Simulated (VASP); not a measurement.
# Si in VASP: single point with r2SCAN

Aim: the single point of Si with r2SCAN.

Program: VASP 6.6.1. These are calculated values, not measurements. Logs are shortened: lines on timing, memory, paths and dates and some standing lists are left out, and cuts for length are marked.

## (1) The cell of the first run

The cell holds a slab with vacuum, 4 atoms: a = 3.886 Å, b = 23.379 Å, c = 6.708 Å, α = 90.00°, β = 90.00°, γ = 90.00°.

## (2) Single point, r2SCAN

Contents of POSCAR:

```
Si
1.0
    3.8855409470      0.0000000000      0.0000000000
    0.0000000000     23.3786203583      0.0000000000
    0.0000000000      0.0000000000      6.7081725091
Si
4
Direct
    0.0000000000      0.9999841838      0.6669088833
    0.0000000000      0.0000158162      0.3330911167
    0.5000000000      0.0000158162      0.1669088833
    0.5000000000      0.9999841838      0.8330911167
```

Contents of INCAR.step1:

```
SYSTEM = Si
ALGO = Normal
EDIFF = 1E-4
ENCUT = 520
GGA = PE
ISMEAR = 0
LASPH = .True.
LCHARG = .False.
LREAL = .False.
LWAVE = .True.
NBANDS = 16
NELM = 80
PREC = Accurate
SIGMA = 0.01
```

Contents of INCAR.step2:

```
SYSTEM = Si
ALGO = Normal
EDIFF = 1E-6
ENCUT = 520
ISIF = 2
ISMEAR = 0
ISTART = 1
LASPH = .True.
LCHARG = .False.
LMIXTAU = .True.
LREAL = .False.
LWAVE = .False.
METAGGA = R2SCAN
NBANDS = 16
NELM = 80
PREC = Accurate
SIGMA = 0.01
```

Contents of KPOINTS:

```
k-points
0
Gamma
  10 1 8
  0 0 0
```

Potentials or basis: VASP PAW PBE potentials, release 64 (Si).

Run with:

```
cat potpaw_PBE.64/Si/POTCAR > POTCAR
cp INCAR.step1 INCAR
mpirun -np 1 vasp_std > vasp.out
cp INCAR.step2 INCAR
mpirun -np 1 vasp_std > vasp.out
```

OUTCAR:

```text
SYSTEM = Si
   EDIFF = 1E-6
   ENCUT = 520
   ISIF = 2
   ISMEAR = 0
   ISTART = 1
   LASPH = .True.
   LREAL = .False.
   METAGGA = R2SCAN
   NELM = 80
   PREC = Accurate

 ion  position               nearest neighbor table
   1  0.000  1.000  0.667-   2 2.24   4 2.24   4 2.24
   2  0.000  0.000  0.333-   1 2.24   3 2.24   3 2.24
   3  0.500  0.000  0.167-   4 2.24   2 2.24   2 2.24
   4  0.500  1.000  0.833-   3 2.24   1 2.24   1 2.24

  LATTYP: Found a simple orthorhombic cell.
 ALAT       =     3.8855409470
 B/A-ratio  =     1.7264449405
 C/A-ratio  =     6.0168251158

  Lattice vectors:

 A1 = (  -3.8855409470,   0.0000000000,   0.0000000000)
 A2 = (   0.0000000000,   0.0000000000,   6.7081725091)
 A3 = (   0.0000000000,  23.3786203583,   0.0000000000)

Analysis of symmetry for initial positions (statically):
=====================================================================
 Subroutine PRICEL returns:
 Original cell was already a primitive cell.

 Routine SETGRP: Setting up the symmetry group for a
 simple orthorhombic supercell.

 Subroutine GETGRP returns: Found  8 space group operations
 (whereof  4 operations were pure point group operations)
 out of a pool of  8 trial point group operations.

The static configuration has the point symmetry C_2h.
 The point group associated with its full space group is D_2h.

Analysis of symmetry for dynamics (positions and initial velocities):
=====================================================================
 Subroutine PRICEL returns:
 Original cell was already a primitive cell.

 Routine SETGRP: Setting up the symmetry group for a
 simple orthorhombic supercell.

 Subroutine GETGRP returns: Found  8 space group operations
 (whereof  4 operations were pure point group operations)
 out of a pool of  8 trial point group operations.

The dynamic configuration has the point symmetry C_2h.
 The point group associated with its full space group is D_2h.

 Subroutine INISYM returns: Found  8 space group operations
 (whereof  4 operations are pure point group operations),
 and found     1 'primitive' translations

----------------------------------------------------------------------------------------

                                     Primitive cell

  volume of cell :     609.3609

  direct lattice vectors                    reciprocal lattice vectors
[... 93 lines left out ...]
   EDIFFG = 0.1E-04   stopping-criterion for IOM
   NSW    =      0    number of steps for IOM
   IBRION =     -1    ionic relax: 0-MD 1-quasi-New 2-CG
   NFREE  =      0    steps in history (QN), initial steepest desc. (CG)
   ISIF   =      2    stress and relaxation
   ISYM   =      2    0-nonsym 1-usesym 2-fastsym
   POTIM  = 0.5000    time-step for ionic-motion
   TEBEG  =    0.0;   TEEND  =   0.0 temperature during run
   PSTRESS=    0.0 pullay stress
   NELECT =      16.0000    total number of electrons
   NUPDOWN=      -1.0000    fix difference up-down
   EMIN   =  10.00;   EMAX   =-10.00  energy-range for DOS
   EFERMI =   0.00;   METHOD = LEGACY
   ISMEAR =     0;   SIGMA  =   0.01  broadening in eV -4-tet -1-fermi 0-gaus
   EFERMI_NEDOS =   21; number of points for ismear=-14 and -15
   IALGO  =     38    algorithm
   IMIX   =      4    mixing-type and parameters
     AMIX     =   0.40;   BMIX     =  1.00
     AMIX_MAG =   1.60;   BMIX_MAG =  1.00
  volume/ion in A,a.u.               =     152.34      1028.04
  Fermi-wavevector in a.u.,A,eV,Ry     =   0.486583  0.919508  3.221352  0.236763
  Thomas-Fermi vector in A             =   1.487415
   LORBIT       =      0    0 simple, 1 ext, 2 COOP (PROOUT), +10 PAW based schemes
   METAGGA = R2SCAN    functional components
   LHFCALC =     F    Hartree Fock is set to
   AEXX    =    0.0000 exact exchange contribution
   IVDW    =     0    specifies the selected vdW correction
   LEPSILON=     F    determine dielectric tensor
   LRPA    =     F    only Hartree local field effects (RPA)
 non-spin polarized calculation
 Gauss-broadening in eV      SIGMA  =   0.01
  energy-cutoff  :      520.00
  volume of cell :      609.36
 maximum number of plane-waves:     16446
 NGX is ok and might be reduce to    30
   NGX = 15   NGY = 87   NGZ = 25

 number of electron      15.9999998 magnetization

 Free energy of the ion-electron system (eV)
  ---------------------------------------------------
  ext. energy  EPLUGINS =         0.00000000
  ---------------------------------------------------
  free energy    TOTEN  =       -32.23380262 eV

  energy without entropy =      -32.23380262  energy(sigma->0) =      -32.23380262

 E-fermi :  -3.3487     XC(G=0):  -1.7903

 val. band max:       -3.4415624242   @ k =   0.3000   0.0000   0.0000
 cond. band min:      -3.0468860439   @ k =   0.3000   0.0000   0.0000
 fundamental gap:      0.3946763803
 Fermi energy:        -3.3486649457

 k-point     1 :       0.0000    0.0000    0.0000
  band No.  band energies     occupation
      1     -15.2493      2.00000
      2     -12.9097      2.00000
      3     -11.1598      2.00000
      4      -6.5935      2.00000
      5      -6.5868      2.00000
      6      -5.1736      2.00000
[... 433 lines left out ...]
      3     -11.0824      2.00000
      4     -11.0824      2.00000
      5      -6.7553      2.00000
      6      -6.7553      2.00000
[... 8 lines left out ...]
     15       3.3501      0.00000
     16       3.3501      0.00000

 [... further k-points ...]

------------------------ aborting loop because EDIFF is reached ----------------------------------------

  FORCE on cell =-STRESS in cart. coord.  units (eV):
  Direction    XX          YY          ZZ          XY          YZ          ZX
  --------------------------------------------------------------------------------------
  -------------------------------------------------------------------------------------
  Total       -0.1802768     -0.0182763      0.1749267      0.0000000     -0.0000000      0.0000000
  in kB       -0.4739973     -0.0480535      0.4599303      0.0000000     -0.0000000      0.0000000
  external PRESSURE =      -0.0207069 kB  Pullay stress =       0.0000000 kB

 VOLUME and BASIS-vectors are now :
 -----------------------------------------------------------------------------
  energy-cutoff  :      520.00
  volume of cell :      609.36
      direct lattice vectors                 reciprocal lattice vectors
     3.885540947  0.000000000  0.000000000     0.257364422  0.000000000  0.000000000
     0.000000000 23.378620358  0.000000000     0.000000000  0.042774124  0.000000000
     0.000000000  0.000000000  6.708172509     0.000000000  0.000000000  0.149071897

 POSITION                                       TOTAL-FORCE (eV/Angst)
 -----------------------------------------------------------------------------------
      0.00000     23.37825      4.47374         0.000000      0.000414      0.003278
      0.00000      0.00037      2.23443         0.000000     -0.000414     -0.003278
      1.94277      0.00037      1.11965         0.000000     -0.000414      0.003278
      1.94277     23.37825      5.58852         0.000000      0.000414     -0.003278
 -----------------------------------------------------------------------------------
    total drift:                               -0.000000     -0.000000      0.000000

  FREE ENERGIE OF THE ION-ELECTRON SYSTEM (eV)
  ---------------------------------------------------
  free  energy   TOTEN  =       -32.2338026168 eV

  energy  without entropy=      -32.2338026168  energy(sigma->0) =      -32.23380262
```

OUTCAR.step1:

```text
SYSTEM = Si
   EDIFF = 1E-4
   ENCUT = 520
   GGA = PE
   ISMEAR = 0
   LASPH = .True.
   LREAL = .False.
   NELM = 80
[... 687 lines left out ...]
      0.00000      0.00037      2.23443         0.000000     -0.000298     -0.003742
      1.94277      0.00037      1.11965         0.000000     -0.000298      0.003742
      1.94277     23.37825      5.58852         0.000000      0.000298     -0.003742
 -----------------------------------------------------------------------------------
    total drift:                               -0.000000     -0.000000      0.000000

  FREE ENERGIE OF THE ION-ELECTRON SYSTEM (eV)
  ---------------------------------------------------
  free  energy   TOTEN  =       -19.0540328699 eV

  energy  without entropy=      -19.0540328699  energy(sigma->0) =      -19.05403287
```

Wall time 14 min (1 thread of Intel Xeon 6975P-C (Granite Rapids), shared host); peak memory 0.74 GiB.

What came out:

- Free energy: -32.2338 eV
- Largest force: 0.003 eV/Å
- Band gap on the k mesh: 0.39 eV

Forces on the atoms (eV/Å):
```
Si   0.000  0.000  0.003
Si   0.000  0.000 -0.003
Si   0.000  0.000  0.003
Si   0.000  0.000 -0.003
```

Caveat: there is no dipole correction, which matters where the two faces differ; the PAW data sets were made with another functional, which shifts forces and pressure a little.
